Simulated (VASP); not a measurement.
# BAs in VASP: single point with r2SCAN

Aim: the single point of BAs with r2SCAN.

All numbers are computed with VASP 6.6.1; they aren't measurements. Logs are shortened: lines on timing, memory, paths and dates and some standing lists are left out, and cuts for length are marked.

**1. The cell of the first run**

The cell holds a slab with vacuum, 2 atoms: a = 3.463 Å, b = 3.463 Å, c = 22.020 Å, α = 90.00°, β = 90.00°, γ = 120.00°.

**2. Single point, r2SCAN**

Input file POSCAR:

```
BAs
1.0
    3.4630189582      0.0000000000      0.0000000000
   -1.7315094791      2.9990623916      0.0000000000
    0.0000000000      0.0000000000     22.0200000000
B As
1 1
Direct
    0.3333333333      0.6666666667      0.6731969819
    0.0000000000      0.0000000000      0.6727149222
```

Input file INCAR.step1:

```
ALGO = Normal
DIPOL = 0.5 0.5 0.673
EDIFF = 1E-5
ENCUT = 460
GGA = PE
GGA_COMPAT = F
IDIPOL = 3
ISMEAR = 0
LASPH = T
LCHARG = F
LDIPOL = T
LREAL = F
LWAVE = T
NBANDS = 11
NELM = 120
NELMDL = -8
PREC = Accurate
SIGMA = 0.04
```

Input file INCAR.step2:

```
ALGO = Normal
DIPOL = 0.5 0.5 0.673
EDIFF = 1E-6
ENCUT = 460
GGA_COMPAT = F
IDIPOL = 3
ISIF = 2
ISMEAR = 0
ISTART = 1
LASPH = T
LCHARG = F
LDIPOL = T
LMIXTAU = T
LREAL = F
LWAVE = F
METAGGA = R2SCAN
NBANDS = 11
NELM = 120
PREC = Accurate
SIGMA = 0.04
```

Input file KPOINTS:

```
k-points
0
Gamma
  12 12 1
```

Potentials or basis: VASP PAW PBE potentials, release 64 (B, As).

Run with:

```
cat potpaw_PBE.64/B/POTCAR potpaw_PBE.64/As/POTCAR > POTCAR
cp INCAR.step1 INCAR
mpirun -np 1 vasp_std > vasp.out
cp INCAR.step2 INCAR
mpirun -np 1 vasp_std > vasp.out
```

OUTCAR:

```text
EDIFF = 1E-6
   ENCUT = 460
   ISIF = 2
   ISMEAR = 0
   ISTART = 1
   LASPH = T
   LREAL = F
   METAGGA = R2SCAN
   NELM = 120
   PREC = Accurate

 ion  position               nearest neighbor table
   1  0.333  0.667  0.673-   2 2.00   2 2.00   2 2.00
   2  0.000  0.000  0.673-   1 2.00   1 2.00   1 2.00

  LATTYP: Found a hexagonal cell.
 ALAT       =     3.4630189582
 C/A-ratio  =     6.3586137604

  Lattice vectors:

 A1 = (   3.4630189582,   0.0000000000,   0.0000000000)
 A2 = (  -1.7315094791,   2.9990623916,   0.0000000000)
 A3 = (   0.0000000000,   0.0000000000,  22.0200000000)

Analysis of symmetry for initial positions (statically):
=====================================================================
 Subroutine PRICEL returns:
 Original cell was already a primitive cell.

 Routine SETGRP: Setting up the symmetry group for a
 hexagonal supercell.

 Subroutine GETGRP returns: Found  6 space group operations
 (whereof  6 operations were pure point group operations)
 out of a pool of 24 trial point group operations.

The static configuration has the point symmetry C_3v.

Analysis of symmetry for dynamics (positions and initial velocities):
=====================================================================
 Subroutine PRICEL returns:
 Original cell was already a primitive cell.

 Routine SETGRP: Setting up the symmetry group for a
 hexagonal supercell.

 Subroutine GETGRP returns: Found  6 space group operations
 (whereof  6 operations were pure point group operations)
 out of a pool of 24 trial point group operations.

The dynamic configuration has the point symmetry C_3v.

 Subroutine INISYM returns: Found  6 space group operations
 (whereof  6 operations are pure point group operations),
 and found     1 'primitive' translations

----------------------------------------------------------------------------------------

                                     Primitive cell

  volume of cell :     228.6955

  direct lattice vectors                    reciprocal lattice vectors
     3.463018958  0.000000000  0.000000000     0.288765384  0.166718772  0.000000000
    -1.731509479  2.999062392  0.000000000     0.000000000  0.333437545  0.000000000
     0.000000000  0.000000000 22.020000000     0.000000000  0.000000000  0.045413261

  length of vectors
     3.463018958  3.463018958 22.020000000     0.333437545  0.333437545  0.045413261

  position of ions in fractional coordinates (direct lattice)
     0.333333333  0.666666667  0.673196982
     0.000000000  0.000000000  0.672714922

  ion indices of the primitive-cell ions
   primitive index   ion index
                 1           1
                 2           2

----------------------------------------------------------------------------------------

 KPOINTS: k-points

Automatic generation of k-mesh.
 Grid dimensions read from file:
 generate k-points for:   12   12    1

 Generating k-lattice:

  Cartesian coordinates                     Fractional coordinates (reciprocal lattice)
     0.024063782  0.013893231  0.000000000     0.083333333 -0.000000000  0.000000000
     0.000000000  0.027786462  0.000000000     0.000000000  0.083333333  0.000000000
     0.000000000  0.000000000  0.045413261     0.000000000  0.000000000  1.000000000

  Length of vectors
     0.027786462  0.027786462  0.045413261

  Shift w.r.t. Gamma in fractional coordinates (k-lattice)
     0.000000000  0.000000000  0.000000000

 Subroutine IBZKPT returns following result:
 ===========================================

 Found     19 irreducible k-points:

 Following reciprocal coordinates:
            Coordinates               Weight
  0.000000  0.000000  0.000000      1.000000
  0.083333  0.000000  0.000000      6.000000
  0.166667  0.000000  0.000000      6.000000
  0.250000  0.000000  0.000000      6.000000
  0.333333  0.000000  0.000000      6.000000
  0.416667  0.000000  0.000000      6.000000
[... 11 lines left out ...]
  0.333333  0.250000  0.000000     12.000000
  0.333333  0.333333  0.000000      2.000000
   k-points           NKPTS =     19   k-points in BZ     NKDIM =     19   number of bands    NBANDS=     11
   number of dos      NEDOS =    301   number of ions     NIONS =      2
   total plane-waves  NPLWV =  92160
   dimension x,y,z NGX =    24 NGY =   24 NGZ =  160
   dimension x,y,z NGXF=    48 NGYF=   48 NGZF=  320
   ions per type =               1   1
   NGX,Y,Z   is equivalent  to a cutoff of  11.52, 11.52, 12.08 a.u.
   NGXF,Y,Z  is equivalent  to a cutoff of  23.04, 23.04, 24.16 a.u.
 SYSTEM =  unknown system
   PREC   = accura    normal or accurate (medium, high low for compatibility)
   ISTART =      1    job   : 0-new  1-cont  2-samecut
   ICHARG =      0    charge: 1-file 2-atom 10-const
   ISPIN  =      1    spin polarized calculation?
   LNONCOLLINEAR =      F non collinear calculations
   LSORBIT =      F    spin-orbit coupling
   LASPH  =      T    aspherical Exc in radial PAW
   ENCUT  =  460.0 eV  33.81 Ry    5.81 a.u.   6.06  6.06 38.51*2*pi/ulx,y,z
   NELM   =    120;   NELMIN=  2; NELMDL=  0     # of ELM steps
   EDIFF  = 0.1E-05   stopping-criterion for ELM
   LREAL  =      F    real-space projection
   EDIFFG = 0.1E-04   stopping-criterion for IOM
   NSW    =      0    number of steps for IOM
   IBRION =     -1    ionic relax: 0-MD 1-quasi-New 2-CG
   NFREE  =      0    steps in history (QN), initial steepest desc. (CG)
   ISIF   =      2    stress and relaxation
   ISYM   =      2    0-nonsym 1-usesym 2-fastsym
   POTIM  = 0.5000    time-step for ionic-motion
   TEBEG  =    0.0;   TEEND  =   0.0 temperature during run
   PSTRESS=    0.0 pullay stress
   NELECT =       8.0000    total number of electrons
   NUPDOWN=      -1.0000    fix difference up-down
   EMIN   =  10.00;   EMAX   =-10.00  energy-range for DOS
   EFERMI =   0.00;   METHOD = LEGACY
   ISMEAR =     0;   SIGMA  =   0.04  broadening in eV -4-tet -1-fermi 0-gaus
   EFERMI_NEDOS =   21; number of points for ismear=-14 and -15
   IALGO  =     38    algorithm
   IMIX   =      4    mixing-type and parameters
     AMIX     =   0.40;   BMIX     =  1.00
     AMIX_MAG =   1.60;   BMIX_MAG =  1.00
  volume/ion in A,a.u.               =     114.35       771.66
  Fermi-wavevector in a.u.,A,eV,Ry     =   0.535409  1.011776  3.900283  0.286663
  Thomas-Fermi vector in A             =   1.560259
   LORBIT       =      0    0 simple, 1 ext, 2 COOP (PROOUT), +10 PAW based schemes
   METAGGA = R2SCAN    functional components
   LHFCALC =     F    Hartree Fock is set to
   AEXX    =    0.0000 exact exchange contribution
   IVDW    =     0    specifies the selected vdW correction
   LEPSILON=     F    determine dielectric tensor
   LRPA    =     F    only Hartree local field effects (RPA)
 non-spin polarized calculation
 Gauss-broadening in eV      SIGMA  =   0.04
  energy-cutoff  :      460.00
  volume of cell :      228.70
 maximum number of plane-waves:      5174
   NGX = 13   NGY = 13   NGZ = 77

 number of electron       8.0000000 magnetization

 dipolmoment           0.000000      0.000000      0.000190 electrons x Angstroem

 Free energy of the ion-electron system (eV)
  ---------------------------------------------------
  ext. energy  EPLUGINS =         0.00000000
  ---------------------------------------------------
  free energy    TOTEN  =       -21.33877867 eV

  energy without entropy =      -21.33877867  energy(sigma->0) =      -21.33877867

 E-fermi :  -3.7291     XC(G=0):  -1.8926

 val. band max:       -3.9185629087   @ k =   0.3333   0.3333   0.0000
 cond. band min:      -2.8778051791   @ k =   0.3333   0.3333   0.0000
 fundamental gap:      1.0407577296
 Fermi energy:        -3.7291269163

 k-point     1 :       0.0000    0.0000    0.0000
  band No.  band energies     occupation
      1     -18.0070      2.00000
      2      -7.7125      2.00000
      3      -5.5389      2.00000
      4      -5.5389      2.00000
      5      -0.5764      0.00000
      6       0.4223      0.00000
      7       0.9817      0.00000
      8       0.9817      0.00000
      9       1.3513      0.00000
     10       1.4629      0.00000
     11       2.3491      0.00000

 k-point     2 :       0.0833    0.0000    0.0000
  band No.  band energies     occupation
      1     -17.9107      2.00000
      2      -7.6040      2.00000
      3      -6.2080      2.00000
      4      -5.7425      2.00000
      5      -0.2615      0.00000
      6       0.5312      0.00000
      7       1.1672      0.00000
      8       1.3969      0.00000
      9       1.4650      0.00000
     10       1.5805      0.00000
     11       2.4573      0.00000

 k-point     3 :       0.1667    0.0000    0.0000
  band No.  band energies     occupation
      1     -17.6255      2.00000
      2      -7.6256      2.00000
      3      -7.2818      2.00000
      4      -6.2173      2.00000
      5      -0.3071      0.00000
      6       0.8555      0.00000
      7       1.7947      0.00000
      8       1.9187      0.00000
      9       2.2634      0.00000
     10       2.3858      0.00000
     11       2.5004      0.00000

 k-point     4 :       0.2500    0.0000    0.0000
  band No.  band energies     occupation
      1     -17.1651      2.00000
      2      -9.1895      2.00000
      3      -6.7580      2.00000
      4      -6.7426      2.00000
      5      -0.6951      0.00000
      6       1.0128      0.00000
      7       1.4282      0.00000
      8       2.3969      0.00000
      9       2.5027      0.00000
     10       3.3926      0.00000
     11       3.5317      0.00000

 k-point     5 :       0.3333    0.0000    0.0000
  band No.  band energies     occupation
      1     -16.5670      2.00000
      2     -10.6489      2.00000
      3      -7.1799      2.00000
      4      -6.0648      2.00000
      5      -1.0604      0.00000
      6      -0.3952      0.00000
      7       2.2198      0.00000
      8       3.1855      0.00000
      9       3.3137      0.00000
     10       4.1713      0.00000
     11       4.3748      0.00000
[... 141 lines left out ...]
 k-point    16 :       0.4167    0.1667    0.0000
  band No.  band energies     occupation
      1     -15.4245      2.00000
      2     -12.1823      2.00000
      3      -8.7970      2.00000
      4      -4.5569      2.00000
      5      -2.3677      0.00000
      6       0.5640      0.00000
      7       3.9200      0.00000
      8       4.3056      0.00000
      9       5.0401      0.00000
     10       5.8688      0.00000
     11       5.9245      0.00000

 k-point    17 :       0.2500    0.2500    0.0000
  band No.  band energies     occupation
      1     -15.7522      2.00000
      2     -11.4868      2.00000
      3      -9.0623      2.00000
      4      -5.0404      2.00000
      5      -1.6518      0.00000
      6       1.8529      0.00000
      7       3.2965      0.00000
      8       3.6095      0.00000
      9       3.7076      0.00000
     10       4.5945      0.00000
     11       4.7126      0.00000

 k-point    18 :       0.3333    0.2500    0.0000
  band No.  band energies     occupation
      1     -15.3038      2.00000
      2     -12.0274      2.00000
      3      -9.4877      2.00000
      4      -4.3389      2.00000
      5      -2.4697      0.00000
      6       2.1052      0.00000
      7       3.2784      0.00000
      8       4.2668      0.00000
      9       4.9411      0.00000
     10       5.7478      0.00000
     11       5.7516      0.00000

 k-point    19 :       0.3333    0.3333    0.0000
  band No.  band energies     occupation
      1     -15.1236      2.00000
      2     -12.1193      2.00000
      3      -9.8207      2.00000
      4      -3.9186      2.00000
      5      -2.8778      0.00000
      6       2.8285      0.00000
      7       2.9906      0.00000
      8       4.9449      0.00000
      9       5.3539      0.00000
     10       6.1097      0.00000
     11       6.2562      0.00000

------------------------ aborting loop because EDIFF is reached ----------------------------------------

 vacuum level on the upper side and lower side of the slab       (xc-potential included)        -0.019        -0.015

  FORCE on cell =-STRESS in cart. coord.  units (eV):
  Direction    XX          YY          ZZ          XY          YZ          ZX
  --------------------------------------------------------------------------------------
  -------------------------------------------------------------------------------------
  Total       -2.6758285     -2.6758285     -0.0077968      0.0000000      0.0000000     -0.0000000
  in kB      -18.7461106    -18.7461106     -0.0546222      0.0000000      0.0000000     -0.0000000
  external PRESSURE =     -12.5156145 kB  Pullay stress =       0.0000000 kB

 VOLUME and BASIS-vectors are now :
 -----------------------------------------------------------------------------
  energy-cutoff  :      460.00
  volume of cell :      228.70
      direct lattice vectors                 reciprocal lattice vectors
     3.463018958  0.000000000  0.000000000     0.288765384  0.166718772  0.000000000
    -1.731509479  2.999062392  0.000000000     0.000000000  0.333437545  0.000000000
     0.000000000  0.000000000 22.020000000     0.000000000  0.000000000  0.045413261

 POSITION                                       TOTAL-FORCE (eV/Angst)
 -----------------------------------------------------------------------------------
     -0.00000      1.99937     14.82380        -0.000000     -0.000000     -0.015902
      0.00000      0.00000     14.81318         0.000000      0.000000      0.015902
 -----------------------------------------------------------------------------------
    total drift:                                0.000001     -0.000001      0.000085

  FREE ENERGIE OF THE ION-ELECTRON SYSTEM (eV)
  ---------------------------------------------------
  free  energy   TOTEN  =       -21.3387786696 eV

  energy  without entropy=      -21.3387786696  energy(sigma->0) =      -21.33877867

 vacuum level on the upper side and lower side of the slab         1.280         1.279
```

Wall time 2.1 min (1 thread of AMD EPYC 9R45 (Zen 5), shared host); peak memory 0.31 GiB.

Results:

* Free energy: -21.3388 eV
* Largest force: 0.016 eV/Å
* Band gap on the k mesh: 1.04 eV

Forces on the atoms (eV/Å):
```
B    0.000  0.000 -0.016
As   0.000  0.000  0.016
```

Levels at points of the mesh, in eV from the valence-band top:
| k point | band 1 | band 2 | band 3 | band 4 | band 5 | band 6 | band 7 | band 8 |
| --- | --- | --- | --- | --- | --- | --- | --- | --- |
| (0.00, 0.00, 0.00) | -14.09 | -3.79 | -1.62 | -1.62 | 3.34 | 4.34 | 4.90 | 4.90 |
| (0.50, 0.00, 0.00) | -11.71 | -8.39 | -3.64 | -0.96 | 1.70 | 2.54 | 8.04 | 8.66 |

Caveat: the PAW data sets were made with another functional, which shifts forces and pressure a little.
